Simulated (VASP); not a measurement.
# CoSn (P6/mmm) in VASP: a series of runs

The runs below take CoSn through single point, with PBE.

Everything below comes from runs of VASP 6.6.1. Logs are shortened: lines on timing, memory, paths and dates and some standing lists are left out, and cuts for length are marked.

## (1) The cell of the first run

The structure is hexagonal, space group P6/mmm (No. 191). The conventional cell has a = 5.446 Å, b = 5.446 Å, c = 4.002 Å, α = 90.00°, β = 90.00°, γ = 120.00°. Co (site symmetry mmm) has 6 Sn at 2.54 to 2.72 Å and 4 Co at 2.72 Å within 3.4 Å. Within 3.4 Å of Sn (site symmetry -6m2) lie 6 Co at 2.54 Å and 3 Sn at 3.14 Å. Within 3.8 Å of Sn (site symmetry 6/mmm) lie 6 Co at 2.72 Å and 12 Sn at 3.73 Å.

## (2) Single point, PBE

The input, INCAR:

```
SYSTEM = CoSn
  ALGO = Fast
  EDIFF = 1E-7
  ENCUT = 520
  GGA = PE
  ISIF = 2
  ISMEAR = 0
  LASPH = .True.
  LCHARG = .False.
  LREAL = .False.
  LWAVE = .False.
  NBANDS = 44
  NELM = 100
  PREC = Accurate
  SIGMA = 0.15
```

The input, KPOINTS:

```
k-points
0
Gamma
  12 12 12
  0 0 0
```

The input, POSCAR:

```
CoSn
1.0
    5.4458624855      0.0000000000      0.0000000000
   -2.7229312428      4.7162552580      0.0000000000
    0.0000000000      0.0000000000      4.0015518944
Co Sn
3 3
Direct
    0.0000000000      0.5000000000      0.0000000000
    0.5000000000      0.5000000000      0.0000000000
    0.5000000000      0.0000000000      0.0000000000
    0.6666666667      0.3333333333      0.5000000000
    0.3333333333      0.6666666667      0.5000000000
    0.0000000000      0.0000000000      0.0000000000
```

Potentials or basis: VASP PAW PBE potentials, release 64 (Co, Sn_d).

The run is started by

```bash
$ cat potpaw_PBE.64/Co/POTCAR potpaw_PBE.64/Sn_d/POTCAR > POTCAR
$ mpirun -np 1 vasp_std > vasp.out
```

OUTCAR:

```text
SYSTEM = CoSn
   EDIFF = 1E-7
   ENCUT = 520
   GGA = PE
   ISIF = 2
   ISMEAR = 0
   LASPH = .True.
   LREAL = .False.
   NELM = 100
   PREC = Accurate

 ion  position               nearest neighbor table
   1  0.000  0.500  0.000-   4 2.54   5 2.54   4 2.54   5 2.54   2 2.72   2 2.72   3 2.72   3 2.72
                             6 2.72   6 2.72
   2  0.500  0.500  0.000-   4 2.54   5 2.54   4 2.54   5 2.54   1 2.72   1 2.72   6 2.72   6 2.72
                             3 2.72   3 2.72
   3  0.500  0.000  0.000-   4 2.54   5 2.54   4 2.54   5 2.54   6 2.72   6 2.72   1 2.72   1 2.72
                             2 2.72   2 2.72
   4  0.667  0.333  0.500-   1 2.54   1 2.54   3 2.54   3 2.54   2 2.54   2 2.54   5 3.14   5 3.14
                             5 3.14   6 3.73   6 3.73   6 3.73   6 3.73   6 3.73   6 3.73
   5  0.333  0.667  0.500-   1 2.54   1 2.54   3 2.54   3 2.54   2 2.54   2 2.54   4 3.14   4 3.14
                             4 3.14   6 3.73   6 3.73   6 3.73   6 3.73   6 3.73   6 3.73
   6  0.000  0.000  0.000-   3 2.72   3 2.72   2 2.72   2 2.72   1 2.72   1 2.72   5 3.73   4 3.73
                             5 3.73   4 3.73   4 3.73   5 3.73   5 3.73   4 3.73   5 3.73   5 3.73

  LATTYP: Found a hexagonal cell.
 ALAT       =     5.4458624855
 C/A-ratio  =     0.7347875392

  Lattice vectors:

 A1 = (   5.4458624855,   0.0000000000,   0.0000000000)
 A2 = (  -2.7229312428,   4.7162552580,   0.0000000000)
 A3 = (   0.0000000000,   0.0000000000,   4.0015518944)

Analysis of symmetry for initial positions (statically):
=====================================================================
 Subroutine PRICEL returns:
 Original cell was already a primitive cell.

 Routine SETGRP: Setting up the symmetry group for a
 hexagonal supercell.

 Subroutine GETGRP returns: Found 24 space group operations
 (whereof 24 operations were pure point group operations)
 out of a pool of 24 trial point group operations.

The static configuration has the point symmetry D_6h.

Analysis of symmetry for dynamics (positions and initial velocities):
=====================================================================
 Subroutine PRICEL returns:
 Original cell was already a primitive cell.

 Routine SETGRP: Setting up the symmetry group for a
 hexagonal supercell.

 Subroutine GETGRP returns: Found 24 space group operations
 (whereof 24 operations were pure point group operations)
 out of a pool of 24 trial point group operations.

The dynamic configuration has the point symmetry D_6h.

 Subroutine INISYM returns: Found 24 space group operations
 (whereof 24 operations are pure point group operations),
 and found     1 'primitive' translations

----------------------------------------------------------------------------------------

                                     Primitive cell

  volume of cell :     102.7762

  direct lattice vectors                    reciprocal lattice vectors
     5.445862486  0.000000000  0.000000000     0.183625643  0.106016314  0.000000000
    -2.722931243  4.716255258  0.000000000     0.000000000  0.212032629  0.000000000
     0.000000000  0.000000000  4.001551894     0.000000000  0.000000000  0.249903044

  length of vectors
     5.445862486  5.445862486  4.001551894     0.212032629  0.212032629  0.249903044

  position of ions in fractional coordinates (direct lattice)
     0.000000000  0.500000000  0.000000000
     0.500000000  0.500000000  0.000000000
     0.500000000  0.000000000  0.000000000
     0.666666667  0.333333333  0.500000000
     0.333333333  0.666666667  0.500000000
     0.000000000  0.000000000  0.000000000

  ion indices of the primitive-cell ions
   primitive index   ion index
                 1           1
                 2           2
                 3           3
                 4           4
                 5           5
                 6           6

----------------------------------------------------------------------------------------

 KPOINTS: k-points

Automatic generation of k-mesh.
 Grid dimensions read from file:
 generate k-points for:   12   12   12

 Generating k-lattice:

  Cartesian coordinates                     Fractional coordinates (reciprocal lattice)
     0.015302137  0.008834693  0.000000000     0.083333333  0.000000000  0.000000000
     0.000000000  0.017669386  0.000000000     0.000000000  0.083333333  0.000000000
     0.000000000  0.000000000  0.020825254     0.000000000  0.000000000  0.083333333

  Length of vectors
     0.017669386  0.017669386  0.020825254

  Shift w.r.t. Gamma in fractional coordinates (k-lattice)
     0.000000000  0.000000000  0.000000000

 Subroutine IBZKPT returns following result:
 ===========================================

 Found    133 irreducible k-points:

 Following reciprocal coordinates:
            Coordinates               Weight
  0.000000  0.000000  0.000000      1.000000
  0.083333 -0.000000  0.000000      6.000000
  0.166667  0.000000  0.000000      6.000000
  0.250000  0.000000  0.000000      6.000000
  0.333333  0.000000  0.000000      6.000000
  0.416667  0.000000  0.000000      6.000000
[... 16 lines left out ...]
  0.250000  0.000000  0.083333     12.000000
  0.333333  0.000000  0.083333     12.000000
 [... further k-points ...]
   k-points           NKPTS =    133   k-points in BZ     NKDIM =    133   number of bands    NBANDS=     44
   number of dos      NEDOS =    301   number of ions     NIONS =      6
   total plane-waves  NPLWV =  52920
   dimension x,y,z NGX =    42 NGY =   42 NGZ =   30
   dimension x,y,z NGXF=    84 NGYF=   84 NGZF=   60
   ions per type =               3   3
   NGX,Y,Z   is equivalent  to a cutoff of  12.82, 12.82, 12.46 a.u.
   NGXF,Y,Z  is equivalent  to a cutoff of  25.64, 25.64, 24.93 a.u.
 SYSTEM =  CoSn
   PREC   = accura    normal or accurate (medium, high low for compatibility)
   ISTART =      0    job   : 0-new  1-cont  2-samecut
   ICHARG =      2    charge: 1-file 2-atom 10-const
   ISPIN  =      1    spin polarized calculation?
   LNONCOLLINEAR =      F non collinear calculations
   LSORBIT =      F    spin-orbit coupling
   LASPH  =      T    aspherical Exc in radial PAW
   ENCUT  =  520.0 eV  38.22 Ry    6.18 a.u.  10.13 10.13  7.44*2*pi/ulx,y,z
   NELM   =    100;   NELMIN=  2; NELMDL= -5     # of ELM steps
   EDIFF  = 0.1E-06   stopping-criterion for ELM
   LREAL  =      F    real-space projection
   EDIFFG = 0.1E-05   stopping-criterion for IOM
   NSW    =      0    number of steps for IOM
   IBRION =     -1    ionic relax: 0-MD 1-quasi-New 2-CG
   NFREE  =      0    steps in history (QN), initial steepest desc. (CG)
   ISIF   =      2    stress and relaxation
   ISYM   =      2    0-nonsym 1-usesym 2-fastsym
   POTIM  = 0.5000    time-step for ionic-motion
   TEBEG  =    0.0;   TEEND  =   0.0 temperature during run
   PSTRESS=    0.0 pullay stress
   NELECT =      69.0000    total number of electrons
   NUPDOWN=      -1.0000    fix difference up-down
   EMIN   =  10.00;   EMAX   =-10.00  energy-range for DOS
   EFERMI =   0.00;   METHOD = LEGACY
   ISMEAR =     0;   SIGMA  =   0.15  broadening in eV -4-tet -1-fermi 0-gaus
   EFERMI_NEDOS =   21; number of points for ismear=-14 and -15
   IALGO  =     68    algorithm
   IMIX   =      4    mixing-type and parameters
     AMIX     =   0.40;   BMIX     =  1.00
     AMIX_MAG =   1.60;   BMIX_MAG =  1.00
  volume/ion in A,a.u.               =      17.13       115.59
  Fermi-wavevector in a.u.,A,eV,Ry     =   1.433487  2.708897 27.958402  2.054885
  Thomas-Fermi vector in A             =   2.553000
   LORBIT       =      0    0 simple, 1 ext, 2 COOP (PROOUT), +10 PAW based schemes
   GGA     = PE    functional components
   LHFCALC =     F    Hartree Fock is set to
   AEXX    =    0.0000 exact exchange contribution
   IVDW    =     0    specifies the selected vdW correction
   LEPSILON=     F    determine dielectric tensor
   LRPA    =     F    only Hartree local field effects (RPA)
 non-spin polarized calculation
 RMM-DIIS sequential band-by-band and
 Gauss-broadening in eV      SIGMA  =   0.15
  energy-cutoff  :      520.00
  volume of cell :      102.78
 maximum number of plane-waves:      2793
 NGX is ok and might be reduce to    42

 number of electron      69.0000020 magnetization

 Free energy of the ion-electron system (eV)
  ---------------------------------------------------
  ext. energy  EPLUGINS =         0.00000000
  ---------------------------------------------------
  free energy    TOTEN  =       -32.97817615 eV

  energy without entropy =      -32.94674477  energy(sigma->0) =      -32.96246046

 E-fermi :   9.7929     XC(G=0): -11.7113

 val. band max:        9.7865424243   @ k =   0.2500   0.2500   0.3333
 cond. band min:       9.7929937995   @ k =   0.0833  -0.0000   0.3333
 fundamental gap:      0.0064513752
 Fermi energy:         9.7928902539

 k-point     1 :       0.0000    0.0000    0.0000
  band No.  band energies     occupation
      1     -11.8335      2.00000
      2     -11.7277      2.00000
      3     -11.7277      2.00000
      4     -11.5730      2.00000
      5     -11.5730      2.00000
      6     -11.5276      2.00000
[... 36 lines left out ...]
     43      16.3219      0.00000
     44      16.8794      0.00000

 k-point     2 :       0.0833   -0.0000    0.0000
  band No.  band energies     occupation
      1     -11.8332      2.00000
      2     -11.7278      2.00000
      3     -11.7275      2.00000
      4     -11.5727      2.00000
      5     -11.5727      2.00000
      6     -11.5323      2.00000
[... 36 lines left out ...]
     43      16.0325      0.00000
     44      16.2176      0.00000

 k-point     3 :       0.1667    0.0000    0.0000
  band No.  band energies     occupation
      1     -11.8324      2.00000
      2     -11.7281      2.00000
      3     -11.7271      2.00000
      4     -11.5723      2.00000
      5     -11.5717      2.00000
      6     -11.5434      2.00000
[... 976 lines left out ...]
     43      14.5693      0.00000
     44      16.5227      0.00000

 k-point    24 :       0.3333    0.0000    0.0833
  band No.  band energies     occupation
      1     -11.8285      2.00000
      2     -11.7297      2.00000
      3     -11.7262      2.00000
      4     -11.5777      2.00000
      5     -11.5695      2.00000
      6     -11.5655      2.00000
[... 36 lines left out ...]
     43      14.6242      0.00000
     44      16.2557      0.00000

 [... further k-points ...]

------------------------ aborting loop because EDIFF is reached ----------------------------------------

  FORCE on cell =-STRESS in cart. coord.  units (eV):
  Direction    XX          YY          ZZ          XY          YZ          ZX
  --------------------------------------------------------------------------------------
  -------------------------------------------------------------------------------------
  Total       -2.6789757     -2.6789757      7.1579112      0.0000000      0.0000000     -0.0000000
  in kB      -41.7625418    -41.7625418    111.5846509      0.0000000      0.0000000     -0.0000000
  external PRESSURE =       9.3531891 kB  Pullay stress =       0.0000000 kB

 VOLUME and BASIS-vectors are now :
 -----------------------------------------------------------------------------
  energy-cutoff  :      520.00
  volume of cell :      102.78
      direct lattice vectors                 reciprocal lattice vectors
     5.445862486  0.000000000  0.000000000     0.183625643  0.106016314  0.000000000
    -2.722931243  4.716255258  0.000000000     0.000000000  0.212032629  0.000000000
     0.000000000  0.000000000  4.001551894     0.000000000  0.000000000  0.249903044

 POSITION                                       TOTAL-FORCE (eV/Angst)
 -----------------------------------------------------------------------------------
     -1.36147      2.35813      0.00000         0.000000      0.000000      0.000000
      1.36147      2.35813      0.00000         0.000000      0.000000      0.000000
      2.72293      0.00000      0.00000         0.000000      0.000000      0.000000
      2.72293      1.57209      2.00078         0.000000     -0.000000     -0.000000
     -0.00000      3.14417      2.00078        -0.000000      0.000000      0.000000
      0.00000      0.00000      0.00000         0.000000      0.000000      0.000000
 -----------------------------------------------------------------------------------
    total drift:                                0.000000      0.000000     -0.000000

  FREE ENERGIE OF THE ION-ELECTRON SYSTEM (eV)
  ---------------------------------------------------
  free  energy   TOTEN  =       -32.9781761477 eV

  energy  without entropy=      -32.9467447690  energy(sigma->0) =      -32.96246046
```

Wall time 6.7 min (1 thread of Intel Xeon 6975P-C (Granite Rapids), shared host); peak memory 0.56 GiB.

Results:

- Free energy: -32.9782 eV
- Pressure: 0.9 GPa
- Band gap on the k mesh: zero (an odd number of electrons rules out a gap without spin polarisation)

Caveat: spin-orbit coupling is left out, which moves the levels of the heavy elements; the run has no spin polarisation. Spin polarisation is off, so any magnetic state and its effect on volume and gap are missing.

## (3) Single point, PBE

This run uses another cell than the first one, of the same volume but with other edges.

The input, INCAR:

```
SYSTEM = CoSn
PREC = Accurate ; ENCUT = 520
EDIFF = 1E-6 ; ISMEAR = 0
SIGMA = 0.15 ; LREAL = .FALSE.
LASPH = .TRUE. ; NELM = 80
ALGO = Fast ; ISIF = 2
LWAVE = .FALSE. ; LCHARG = .FALSE.
GGA = PE ; NBANDS = 44
```

The input, KPOINTS:

```
regular mesh
0
G
  12 12 12
  0 0 0
```

Changes to POSCAR since step 2:

```diff
@@ -2,5 +2,5 @@
 1.0
-    5.4458624855      0.0000000000      0.0000000000
-   -2.7229312428      4.7162552580      0.0000000000
-    0.0000000000      0.0000000000      4.0015518944
+    5.1309571145      0.0000000000      0.0000000000
+   -2.5654785573      4.4435392069      0.0000000000
+    0.0000000000      0.0000000000      4.5078040075
 Co Sn
```

Potentials or basis: VASP PAW PBE potentials, release 64 (Co, Sn_d).

The run is started by

```bash
$ cat potpaw_PBE.64/Co/POTCAR potpaw_PBE.64/Sn_d/POTCAR > POTCAR
$ mpirun -np 1 vasp_std > vasp.out
```

It took 5.9 min on 1 thread of Intel Xeon 6975P-C (Granite Rapids), shared host; peak memory 0.58 GiB.

It converged, with:

```
Free energy            : -32.9115 eV
Pressure               : 1.3 GPa
Band gap on the k mesh : zero (an odd number of electrons rules out a gap without spin polarisation)
```

Stress tensor (GPa, compression positive):
```
  7.01   0.00   0.00
  0.00   7.01   0.00
  0.00   0.00 -10.11
```

Levels at points of the mesh, in eV from the Fermi level:
```csv
k point,band 31,band 32,band 33,band 34,band 35,band 36,band 37,band 38
"(0.00, 0.00, 0.00)",-0.37,-0.36,-0.19,-0.19,0.60,0.70,1.32,1.32
"(0.50, 0.00, 0.00)",-0.60,-0.32,-0.23,0.67,0.82,1.32,1.46,1.66
"(0.00, 0.00, 0.50)",-0.90,-0.39,-0.33,-0.33,-0.24,-0.24,0.22,0.70
"(0.50, 0.00, 0.50)",-0.92,-0.77,-0.49,-0.31,-0.28,-0.05,0.49,1.48
```

Caveat: spin-orbit coupling is left out, which moves the levels of the heavy elements; the run has no spin polarisation.
